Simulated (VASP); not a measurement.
# MoS2 (P6_3/mmc) in VASP: a series of runs

Runs on MoS2. Level: PBE. Tasks: single point.

Everything below comes from runs of VASP 6.6.1. Logs are shortened: lines on timing, memory, paths and dates and some standing lists are left out, and cuts for length are marked.

## 1. The cell of the first run

Symmetry: P6_3/mmc, No. 194, hexagonal system. Conventional cell: a = 3.211 Å, b = 3.211 Å, c = 12.486 Å, α = 90.00°, β = 90.00°, γ = 120.00°. Within 3.3 Å of Mo (site symmetry -6m2) lie 6 S at 2.44 Å and 6 Mo at 3.21 Å. S (site symmetry 3m) has 3 Mo at 2.44 Å and 7 S at 3.17 to 3.21 Å within 3.3 Å.

## 2. Single point, PBE

File INCAR:

```
PREC = Accurate
ENCUT = 500
EDIFF = 1E-6
ISMEAR = 1
SIGMA = 0.15
LREAL = F
LASPH = T
NELM = 120
ALGO = Normal
ISIF = 2
LWAVE = F
LCHARG = F
GGA = PE
NBANDS = 35
GGA_COMPAT = F
```

File KPOINTS:

```
Automatic mesh
0
Gamma
  8 8 2
```

File POSCAR:

```
MoS2
1.0
    3.2107021507      0.0000000000      0.0000000000
   -1.6053510754      2.7805450626      0.0000000000
    0.0000000000      0.0000000000     12.4861764927
Mo S
2 4
Direct
    0.3333333333      0.6666666667      0.2500000000
    0.6666666667      0.3333333333      0.7500000000
    0.3333333333      0.6666666667      0.6230000000
    0.6666666667      0.3333333333      0.1230000000
    0.3333333333      0.6666666667      0.8770000000
    0.6666666667      0.3333333333      0.3770000000
```

Potentials or basis: VASP PAW PBE potentials, release 64 (Mo_sv, S).

On the command line:

```
> cat potpaw_PBE.64/Mo_sv/POTCAR potpaw_PBE.64/S/POTCAR > POTCAR
> mpirun -np 1 vasp_std > vasp.out
```

OUTCAR:

```text
PREC = Accurate
   ENCUT = 500
   EDIFF = 1E-6
   ISMEAR = 1
   LREAL = F
   LASPH = T
   NELM = 120
   ISIF = 2
   GGA = PE

 ion  position               nearest neighbor table
   1  0.333  0.667  0.250-   4 2.44   6 2.44   4 2.44   6 2.44   4 2.44   6 2.44
   2  0.667  0.333  0.750-   3 2.44   5 2.44   3 2.44   5 2.44   3 2.44   5 2.44
   3  0.333  0.667  0.623-   2 2.44   2 2.44   2 2.44
   4  0.667  0.333  0.123-   1 2.44   1 2.44   1 2.44
   5  0.333  0.667  0.877-   2 2.44   2 2.44   2 2.44
   6  0.667  0.333  0.377-   1 2.44   1 2.44   1 2.44

  LATTYP: Found a hexagonal cell.
 ALAT       =     3.2107021507
 C/A-ratio  =     3.8889239508

  Lattice vectors:

 A1 = (   3.2107021507,   0.0000000000,   0.0000000000)
 A2 = (  -1.6053510754,   2.7805450626,   0.0000000000)
 A3 = (   0.0000000000,   0.0000000000,  12.4861764927)

Analysis of symmetry for initial positions (statically):
=====================================================================
 Subroutine PRICEL returns:
 Original cell was already a primitive cell.

 Routine SETGRP: Setting up the symmetry group for a
 hexagonal supercell.

 Subroutine GETGRP returns: Found 24 space group operations
 (whereof 12 operations were pure point group operations)
 out of a pool of 24 trial point group operations.

The static configuration has the point symmetry D_3d.
 The point group associated with its full space group is D_6h.

Analysis of symmetry for dynamics (positions and initial velocities):
=====================================================================
 Subroutine PRICEL returns:
 Original cell was already a primitive cell.

 Routine SETGRP: Setting up the symmetry group for a
 hexagonal supercell.

 Subroutine GETGRP returns: Found 24 space group operations
 (whereof 12 operations were pure point group operations)
 out of a pool of 24 trial point group operations.

The dynamic configuration has the point symmetry D_3d.
 The point group associated with its full space group is D_6h.

 Subroutine INISYM returns: Found 24 space group operations
 (whereof 12 operations are pure point group operations),
 and found     1 'primitive' translations

----------------------------------------------------------------------------------------

                                     Primitive cell

  volume of cell :     111.4704

  direct lattice vectors                    reciprocal lattice vectors
     3.210702151  0.000000000  0.000000000     0.311458352  0.179820858  0.000000000
    -1.605351075  2.780545063  0.000000000     0.000000000  0.359641717  0.000000000
     0.000000000  0.000000000 12.486176493     0.000000000  0.000000000  0.080088568

  length of vectors
     3.210702151  3.210698198 12.486176493     0.359641274  0.359641717  0.080088568

  position of ions in fractional coordinates (direct lattice)
     0.333333333  0.666666667  0.250000000
     0.666666667  0.333333333  0.750000000
     0.333333333  0.666666667  0.623000000
     0.666666667  0.333333333  0.123000000
     0.333333333  0.666666667  0.877000000
     0.666666667  0.333333333  0.377000000

  ion indices of the primitive-cell ions
   primitive index   ion index
                 1           1
                 2           2
                 3           3
                 4           4
                 5           5
                 6           6

----------------------------------------------------------------------------------------

 KPOINTS: Automatic mesh

Automatic generation of k-mesh.
 Grid dimensions read from file:
 generate k-points for:    8    8    2

 Generating k-lattice:

  Cartesian coordinates                     Fractional coordinates (reciprocal lattice)
     0.038932294  0.022477607  0.000000000     0.125000000  0.000000000  0.000000000
     0.000000000  0.044955215  0.000000000     0.000000000  0.125000000  0.000000000
     0.000000000  0.000000000  0.040044284     0.000000000  0.000000000  0.500000000

  Length of vectors
     0.044955159  0.044955215  0.040044284

  Shift w.r.t. Gamma in fractional coordinates (k-lattice)
     0.000000000  0.000000000  0.000000000

 Subroutine IBZKPT returns following result:
 ===========================================

 Found     20 irreducible k-points:

 Following reciprocal coordinates:
            Coordinates               Weight
  0.000000  0.000000  0.000000      1.000000
  0.125000  0.000000  0.000000      6.000000
  0.250000  0.000000  0.000000      6.000000
  0.375000  0.000000  0.000000      6.000000
  0.500000  0.000000  0.000000      3.000000
  0.125000  0.125000  0.000000      6.000000
[... 12 lines left out ...]
  0.250000  0.250000  0.500000      6.000000
  0.375000  0.250000  0.500000      6.000000
   k-points           NKPTS =     20   k-points in BZ     NKDIM =     20   number of bands    NBANDS=     35
   number of dos      NEDOS =    301   number of ions     NIONS =      6
   total plane-waves  NPLWV =  55296
   dimension x,y,z NGX =    24 NGY =   24 NGZ =   96
   dimension x,y,z NGXF=    48 NGYF=   48 NGZF=  192
   ions per type =               2   4
   NGX,Y,Z   is equivalent  to a cutoff of  12.43, 12.43, 12.78 a.u.
   NGXF,Y,Z  is equivalent  to a cutoff of  24.85, 24.85, 25.56 a.u.
 SYSTEM =  unknown system
   PREC   = accura    normal or accurate (medium, high low for compatibility)
   ISTART =      0    job   : 0-new  1-cont  2-samecut
   ICHARG =      2    charge: 1-file 2-atom 10-const
   ISPIN  =      1    spin polarized calculation?
   LNONCOLLINEAR =      F non collinear calculations
   LSORBIT =      F    spin-orbit coupling
   LASPH  =      T    aspherical Exc in radial PAW
   ENCUT  =  500.0 eV  36.75 Ry    6.06 a.u.   5.85  5.85 22.77*2*pi/ulx,y,z
   NELM   =    120;   NELMIN=  2; NELMDL= -5     # of ELM steps
   EDIFF  = 0.1E-05   stopping-criterion for ELM
   LREAL  =      F    real-space projection
   EDIFFG = 0.1E-04   stopping-criterion for IOM
   NSW    =      0    number of steps for IOM
   IBRION =     -1    ionic relax: 0-MD 1-quasi-New 2-CG
   NFREE  =      0    steps in history (QN), initial steepest desc. (CG)
   ISIF   =      2    stress and relaxation
   ISYM   =      2    0-nonsym 1-usesym 2-fastsym
   POTIM  = 0.5000    time-step for ionic-motion
   TEBEG  =    0.0;   TEEND  =   0.0 temperature during run
   PSTRESS=    0.0 pullay stress
   NELECT =      52.0000    total number of electrons
   NUPDOWN=      -1.0000    fix difference up-down
   EMIN   =  10.00;   EMAX   =-10.00  energy-range for DOS
   EFERMI =   0.00;   METHOD = LEGACY
   ISMEAR =     1;   SIGMA  =   0.15  broadening in eV -4-tet -1-fermi 0-gaus
   EFERMI_NEDOS =   21; number of points for ismear=-14 and -15
   IALGO  =     38    algorithm
   IMIX   =      4    mixing-type and parameters
     AMIX     =   0.40;   BMIX     =  1.00
     AMIX_MAG =   1.60;   BMIX_MAG =  1.00
  volume/ion in A,a.u.               =      18.58       125.37
  Fermi-wavevector in a.u.,A,eV,Ry     =   1.269666  2.399321 21.933294  1.612052
  Thomas-Fermi vector in A             =   2.402695
   LORBIT       =      0    0 simple, 1 ext, 2 COOP (PROOUT), +10 PAW based schemes
   GGA     = PE    functional components
   LHFCALC =     F    Hartree Fock is set to
   AEXX    =    0.0000 exact exchange contribution
   IVDW    =     0    specifies the selected vdW correction
   LEPSILON=     F    determine dielectric tensor
   LRPA    =     F    only Hartree local field effects (RPA)
 non-spin polarized calculation
 Methfessel and Paxton  Order N= 1 SIGMA  =   0.15
  energy-cutoff  :      500.00
  volume of cell :      111.47
 maximum number of plane-waves:      2848
 NGX is ok and might be reduce to    24

 number of electron      52.0000000 magnetization

 Free energy of the ion-electron system (eV)
  ---------------------------------------------------
  ext. energy  EPLUGINS =         0.00000000
  ---------------------------------------------------
  free energy    TOTEN  =       -43.58911617 eV

  energy without entropy =      -43.58919750  energy(sigma->0) =      -43.58914328

 E-fermi :   7.0735     XC(G=0): -10.6242

 val. band max:        6.9493532637   @ k =   0.0000   0.0000   0.0000
 cond. band min:       7.9640173483   @ k =   0.2500   0.1250   0.0000
 fundamental gap:      1.0146640846
 Fermi energy:         7.0735357495

 k-point     1 :       0.0000    0.0000    0.0000
  band No.  band energies     occupation
      1     -54.5506      2.00000
      2     -54.5506      2.00000
      3     -28.6639      2.00000
      4     -28.6639      2.00000
      5     -28.4849      2.00000
      6     -28.4849      2.00000
[... 27 lines left out ...]
     34       9.2829     -0.00000
     35      12.3555      0.00000

 k-point     2 :       0.1250    0.0000    0.0000
  band No.  band energies     occupation
      1     -54.5458      2.00000
      2     -54.5458      2.00000
      3     -28.6544      2.00000
      4     -28.6543      2.00000
      5     -28.5346      2.00000
      6     -28.5346      2.00000
[... 27 lines left out ...]
     34       9.4097     -0.00000
     35      13.3001      0.00000

 k-point     3 :       0.2500    0.0000    0.0000
  band No.  band energies     occupation
      1     -54.5343      2.00000
      2     -54.5343      2.00000
      3     -28.6529      2.00000
      4     -28.6529      2.00000
      5     -28.6312      2.00000
      6     -28.6312      2.00000
[... 27 lines left out ...]
     34      10.0717     -0.00000
     35      14.2063      0.00000
[... 571 lines left out ...]
 k-point    19 :       0.2500    0.2500    0.5000
  band No.  band energies     occupation
      1     -54.5179      2.00000
      2     -54.5179      2.00000
      3     -28.7554      2.00000
      4     -28.7554      2.00000
      5     -28.6254      2.00000
      6     -28.6254      2.00000
[... 27 lines left out ...]
     34      10.7569      0.00000
     35      13.8298      0.00000

 k-point    20 :       0.3750    0.2500    0.5000
  band No.  band energies     occupation
      1     -54.5144      2.00000
      2     -54.5144      2.00000
      3     -28.7593      2.00000
      4     -28.7593      2.00000
      5     -28.6637      2.00000
      6     -28.6637      2.00000
[... 27 lines left out ...]
     34      10.8492      0.00000
     35      13.3880      0.00000

------------------------ aborting loop because EDIFF is reached ----------------------------------------

  FORCE on cell =-STRESS in cart. coord.  units (eV):
  Direction    XX          YY          ZZ          XY          YZ          ZX
  --------------------------------------------------------------------------------------
  -------------------------------------------------------------------------------------
  Total       -2.4413409     -2.4413329     -2.6296643      0.0000000     -0.0000000     -0.0000000
  in kB      -35.0896944    -35.0895792    -37.7964903      0.0000000     -0.0000000     -0.0000000
  external PRESSURE =     -35.9919213 kB  Pullay stress =       0.0000000 kB

 VOLUME and BASIS-vectors are now :
 -----------------------------------------------------------------------------
  energy-cutoff  :      500.00
  volume of cell :      111.47
      direct lattice vectors                 reciprocal lattice vectors
     3.210702151  0.000000000  0.000000000     0.311458352  0.179820858  0.000000000
    -1.605351075  2.780545063  0.000000000     0.000000000  0.359641717  0.000000000
     0.000000000  0.000000000 12.486176493     0.000000000  0.000000000  0.080088568

 POSITION                                       TOTAL-FORCE (eV/Angst)
 -----------------------------------------------------------------------------------
     -0.00000      1.85370      3.12154        -0.000000      0.000000      0.000000
      1.60535      0.92685      9.36463        -0.000000     -0.000000      0.000000
     -0.00000      1.85370      7.77889         0.000000      0.000000      0.661230
      1.60535      0.92685      1.53580         0.000000     -0.000000      0.661230
     -0.00000      1.85370     10.95038        -0.000000      0.000000     -0.661230
      1.60535      0.92685      4.70729         0.000000     -0.000000     -0.661230
 -----------------------------------------------------------------------------------
    total drift:                               -0.000000      0.000000     -0.000000

  FREE ENERGIE OF THE ION-ELECTRON SYSTEM (eV)
  ---------------------------------------------------
  free  energy   TOTEN  =       -43.5891161691 eV

  energy  without entropy=      -43.5891975045  energy(sigma->0) =      -43.58914328
```

Wall time 77 s (1 thread of Intel Xeon 8481C, shared host); peak memory 0.24 GiB.

Results:

```yaml
Free_energy: -43.5891 eV
Pressure: -3.6 GPa
Largest_force: 0.661 eV/Å
Band_gap_on_the_k_mesh: 1.01 eV (least direct gap 1.83 eV)
```

Forces on the atoms (eV/Å):
```
Mo   0.000  0.000  0.000
Mo   0.000  0.000  0.000
S    0.000  0.000  0.661
S    0.000  0.000  0.661
S    0.000  0.000 -0.661
S    0.000  0.000 -0.661
```

Levels at points of the mesh, in eV from the valence-band top:
```tsv
k point	band 22	band 23	band 24	band 25	band 26	band 27	band 28	band 29	band 30	band 31
(0.00, 0.00, 0.00)	-2.00	-2.00	-1.15	-1.01	0.00	2.05	2.05	2.08	2.08	2.18
(0.50, 0.00, 0.00)	-2.38	-1.66	-1.47	-1.29	-1.17	1.56	1.60	1.94	2.17	2.80
(0.00, 0.00, 0.50)	-2.03	-2.03	-2.03	-0.24	-0.24	2.06	2.06	2.06	2.06	2.26
(0.50, 0.00, 0.50)	-2.51	-1.56	-1.56	-1.22	-1.22	1.57	1.57	2.07	2.07	3.15
```

Caveat: the cell stands under tension; this functional lacks dispersion, which binds layers or chains, so the pressure and a relaxed spacing across them are unreliable. A hybrid or GW would open this gap; PBE tends to underestimate it.

## 3. Single point, PBE

This run uses another cell than the first one, of 17.15 Å³/atom.

Edit INCAR of step 2 so:

```diff
@@ -4,3 +4,3 @@
 ISMEAR = 1
-SIGMA = 0.15
+SIGMA = 0.131
 LREAL = F
```

KPOINTS is that of step 2.

Edit POSCAR of step 2 so:

```diff
@@ -2,5 +2,5 @@
 1.0
-    3.2107021507      0.0000000000      0.0000000000
-   -1.6053510754      2.7805450626      0.0000000000
-    0.0000000000      0.0000000000     12.4861764927
+    3.1261704254      0.0000000000      0.0000000000
+   -1.5630852127      2.7073385613      0.0000000000
+    0.0000000000      0.0000000000     12.1574390416
 Mo S
```

Potentials or basis: VASP PAW PBE potentials, release 64 (Mo_sv, S).

On the command line:

```
> cat potpaw_PBE.64/Mo_sv/POTCAR potpaw_PBE.64/S/POTCAR > POTCAR
> mpirun -np 1 vasp_std > vasp.out
```

Run time: 2.2 min. Hardware: 1 thread of Intel Xeon 8481C, shared host; peak memory 0.23 GiB.

Results (log left out):

```yaml
Free_energy: -43.4744 eV
Pressure: 8.6 GPa
Largest_force: 0.605 eV/Å
Band_gap_on_the_k_mesh: 0.96 eV (least direct gap 2.04 eV)
```

Forces on the atoms (eV/Å):
```
Mo   0.000  0.000  0.000
Mo   0.000  0.000  0.000
S    0.000  0.000 -0.605
S    0.000  0.000 -0.605
S    0.000  0.000  0.605
S    0.000  0.000  0.605
```

Stress tensor (GPa, compression positive):
```
8.24 0.00 0.00
0.00 8.24 0.00
0.00 0.00 9.33
```

Levels at points of the mesh, in eV from the valence-band top:
```csv
k point,band 24,band 25,band 26,band 27,band 28,band 29
"(0.00, 0.00, 0.00)",-1.28,-1.22,0.00,2.16,2.16,2.19
"(0.50, 0.00, 0.00)",-1.57,-1.50,-1.37,1.68,1.73,2.08
"(0.00, 0.00, 0.50)",-2.26,-0.29,-0.29,2.17,2.17,2.17
"(0.50, 0.00, 0.50)",-1.68,-1.42,-1.42,1.70,1.70,2.24
```

Caveat: the cell stands under pressure; this functional lacks dispersion, which binds layers or chains, so the pressure and a relaxed spacing across them are unreliable. A k mesh can miss the band edges.

## 4. Single point, PBE

This run uses another cell than the first one, of 17.86 Å³/atom.

File INCAR:

```
  ALGO = Normal
  EDIFF = 1E-6
  ENCUT = 500
  GGA = PE
  GGA_COMPAT = False
  ISIF = 2
  ISMEAR = 1
  LASPH = True
  LCHARG = False
  LREAL = False
  LWAVE = False
  NBANDS = 35
  NELM = 120
  PREC = Accurate
  SIGMA = 0.15
```

File KPOINTS:

```
k-points
0
Gamma
  8 8 2
```

Edit POSCAR of step 3 so:

```diff
@@ -2,5 +2,5 @@
 1.0
-    3.1261704254      0.0000000000      0.0000000000
-   -1.5630852127      2.7073385613      0.0000000000
-    0.0000000000      0.0000000000     12.1574390416
+    3.1690000000      0.0000000000      0.0000000000
+   -1.5845000000      2.7444300000      0.0000000000
+    0.0000000000      0.0000000000     12.3240000000
 Mo S
```

On the command line:

```
> cat potpaw_PBE.64/Mo_sv/POTCAR potpaw_PBE.64/S/POTCAR > POTCAR
> mpirun -np 1 vasp_std > vasp.out
```

It took 2.4 min on 1 thread of Intel Xeon 8481C, shared host; peak memory 0.24 GiB.

Results (log left out):

| Property | Result |
| --- | --- |
| Free energy | -43.6131 eV |
| Pressure | 1.9 GPa |
| Largest force | 0.078 eV/Å |
| Band gap on the k mesh | 0.99 eV (least direct gap 1.94 eV) |

Forces in eV/Å, atoms in the order of the input:
```
Mo   0.000  0.000  0.000
Mo   0.000  0.000  0.000
S    0.000  0.000  0.078
S    0.000  0.000  0.078
S    0.000  0.000 -0.078
S    0.000  0.000 -0.078
```

Stress tensor (GPa, compression positive):
```
1.73 0.00 0.00
0.00 1.73 0.00
0.00 0.00 2.09
```

Levels at points of the mesh, in eV from the valence-band top:
| k point | band 22 | band 23 | band 24 | band 25 | band 26 | band 27 | band 28 | band 29 | band 30 | band 31 |
| --- | --- | --- | --- | --- | --- | --- | --- | --- | --- | --- |
| (0.00, 0.00, 0.00) | -2.12 | -2.12 | -1.18 | -1.14 | 0.00 | 2.11 | 2.11 | 2.14 | 2.14 | 2.27 |
| (0.50, 0.00, 0.00) | -2.48 | -1.72 | -1.52 | -1.39 | -1.27 | 1.61 | 1.66 | 2.01 | 2.27 | 2.87 |
| (0.00, 0.00, 0.50) | -2.14 | -2.14 | -2.14 | -0.26 | -0.26 | 2.11 | 2.11 | 2.11 | 2.11 | 2.37 |
| (0.50, 0.00, 0.50) | -2.62 | -1.62 | -1.62 | -1.32 | -1.32 | 1.64 | 1.64 | 2.15 | 2.15 | 3.24 |

Caveat: this functional lacks dispersion, which binds layers or chains, so the pressure and a relaxed spacing across them are unreliable.

## 5. Overview

```tsv
cell	smearing	gap on the mesh (eV)	pressure (GPa)	largest force (eV/Å)
a = 3.211, b = 3.211, c = 12.486 Å, angles 90.0, 90.0, 120.0°, 6 atoms	methfessel-paxton 0.15 eV	1.01	-3.6	0.66
a = 3.126, b = 3.126, c = 12.157 Å, angles 90.0, 90.0, 120.0°, 6 atoms	methfessel-paxton 0.131 eV	0.96	8.6	0.60
a = 3.169, b = 3.169, c = 12.324 Å, angles 90.0, 90.0, 120.0°, 6 atoms	methfessel-paxton 0.15 eV	0.99	1.9	0.08
```

Alike in all rows: task single point; level PBE; potentials or basis VASP PAW PBE potentials, release 64 (Mo_sv, S); no spin polarisation; k mesh 8 × 8 × 2; cutoff (eV) 500.

Caveats: this functional lacks dispersion, which binds layers or chains, so the pressure and a relaxed spacing across them are unreliable; the cell stands under tension (at least some runs); the cell stands under pressure (at least some runs).

Absolute energies hang on the potentials; compare differences alone.
